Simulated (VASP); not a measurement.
Si20H8Cl3: single point with PBE+D3(BJ)

The system is Si20H8Cl3, a slab with vacuum.

```
H Si Cl
1.0
     7.67918    0.00000    0.00000
     0.00000    7.67918    0.00000
     0.00000    0.00000   20.21974
H Si Cl
8 20 3
Cartesian
  3.1438 0.0000 1.0000
  0.6958 0.0000 1.0000
  6.9834 0.0000 1.0000
  4.5354 0.0000 1.0000
  3.1438 3.8396 1.0000
  0.6958 3.8396 1.0000
  6.9834 3.8396 1.0000
  4.5354 3.8396 1.0000
  1.9198 0.0000 1.8655
  5.7594 0.0000 1.8655
  1.9198 3.8396 1.8655
  5.7594 3.8396 1.8655
  2.1731 1.8796 3.0917
  6.3379 1.8804 3.0428
  2.0513 5.8749 3.0337
  5.9896 5.8366 3.2614
  0.4606 2.3529 4.4112
  4.3911 2.0107 4.2661
  0.2784 5.8737 4.5404
  3.8530 5.7673 4.4725
  -0.1189 0.3557 5.6439
  3.7935 0.1714 5.8437
  -0.0285 3.9808 6.0250
  3.9633 3.7677 5.6666
  1.9777 0.9522 6.6342
  5.7786 0.8318 6.9362
  1.9154 3.3649 7.0453
  5.8710 3.0555 7.1461
  5.8780 0.2631 8.8675
  1.9127 3.7212 9.0415
  5.8510 3.5782 8.9600
```

| Property | Result |
| --- | --- |
| Program | VASP 6.6.1 |
| Task | single point |
| Functional | PBE |
| Dispersion | D3(BJ) |
| Potentials or basis | VASP PAW PBE potentials, release 64 (H, Si, Cl) |
| Cutoff | 400 eV |
| k mesh | 1 × 1 × 1 |
| Occupations | fermi-dirac, width 0.02 eV |
| Spin | no spin polarisation |
| Dipole correction | no |
| Further INCAR settings | LREAL = Auto; ALGO = Normal; EDIFF = 1e-06; NBANDS = 76; NELMDL = -8 |

The largest force is 4.899 eV/Å. The band gap on the k mesh is zero (an odd number of electrons rules out a gap without spin polarisation) and the dispersion energy per atom is -0.179 eV.

Forces in eV/Å, atoms in the order of the input:
```
H   -0.906 -0.007 -0.054
H    0.660  0.014  0.153
H   -0.896 -0.202 -0.329
H    0.806  0.219  0.363
H   -0.858  0.211 -0.171
H    0.686 -0.004  0.157
H   -0.850  0.191 -0.265
H    0.705 -0.093  0.231
Si  -0.080  1.423 -1.560
Si   1.097 -0.256 -0.213
Si   0.447  0.020 -0.400
Si   0.667  0.356  0.295
Si   2.282  1.042  0.484
Si  -0.928  0.985  0.206
Si  -0.128 -2.544  1.665
Si  -1.458 -1.031 -0.022
Si  -1.009 -1.347  0.742
Si  -1.820 -0.937  0.021
Si  -1.412  0.829  0.794
Si   1.737  0.798  0.676
Si   2.188 -0.641 -0.586
Si   1.971 -0.999 -1.508
Si   0.739  0.835 -0.903
Si  -0.351  0.401  1.278
Si  -2.711  1.119  0.280
Si  -1.163 -1.353 -0.938
Si   1.344 -1.031 -1.706
Si  -1.139  1.049 -4.648
Cl   0.272 -0.702  1.208
Cl   0.223  0.281  0.766
Cl  -0.113  1.371  3.988
```

Levels at points of the mesh, in eV from the Fermi level:
| k point | band 52 | band 53 | band 54 | band 55 | band 56 | band 57 |
| --- | --- | --- | --- | --- | --- | --- |
| (0.00, 0.00, 0.00) | -1.30 | -1.28 | -0.82 | 0.00 | 0.32 | 0.58 |

Run time: 3.2 min on 1 thread of Intel(R) Xeon(R) Processor (Emerald Rapids), with other jobs on the host, peak memory 0.66 GiB.

Caveat: the k points lie up to 0.82 Å⁻¹ apart, too coarse for converged energies and pressures of a metal; the atoms stand as in a frame of molecular dynamics; there is no dipole correction, which matters where the two faces differ; an odd number of electrons without spin polarisation forces a metal; a magnetic or distorted state may lie lower.
